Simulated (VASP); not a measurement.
Write the native input for VASP 6.6.1 that does the following.

- Task: single point
- Functional: PBE
- Potentials or basis: VASP PAW PBE potentials, release 64 (Be)
- Cutoff: 600 eV
- k mesh: 22 × 22 × 22
- Occupations: gaussian, width 0.05 eV
- Spin: no spin polarisation
- Dipole correction: no
- Further INCAR settings: ALGO = Normal; EDIFF = 1e-06; NBANDS = 7

The structure of Be lies in POSCAR:

```
Be
1.0
    0.0000000000      1.5830316562      1.5830316562
    1.5830316562      0.0000000000      1.5830316562
    1.5830316562      1.5830316562      0.0000000000
Be
1
Direct
    0.0000000000      0.0000000000      0.0000000000
```

This isn't the form of Be at room conditions, which is hcp.

The input as run:

INCAR

```
SYSTEM = Be
ALGO     = Normal         ! electronic algorithm
EDIFF    = 1E-6           ! SCF threshold, eV
ENCUT    = 600            ! plane-wave cutoff, eV
GGA      = PE             ! functional
GGA_COMPAT= .False.      
ISIF     = 2              ! what is computed and relaxed
ISMEAR   = 0              ! smearing method
LASPH    = .True.         ! aspherical terms in the spheres
LCHARG   = .False.        ! write CHGCAR
LREAL    = .False.        ! projectors in reciprocal space
LWAVE    = .False.        ! write WAVECAR
NBANDS   = 7              ! bands
NELM     = 120            ! most SCF steps
PREC     = Accurate       ! precision mode
SIGMA    = 0.05           ! smearing width, eV
```

KPOINTS

```
k-points
0
Gamma
  22 22 22
  0 0 0
```

Potentials or basis: VASP PAW PBE potentials, release 64 (Be).

Run with:

```sh
$ cat potpaw_PBE.64/Be/POTCAR > POTCAR
$ mpirun -np 1 vasp_std > vasp.out
```

Results of the run:

| Quantity | Value |
| --- | --- |
| Pressure | -0.8 GPa |
| Band gap on the k mesh | zero (bands 1 and 2 overlap by 0.69 eV) |

Wall time 7.9 s on 1 thread of Intel Xeon 8481C, with other jobs on the host, peak memory 0.13 GiB.
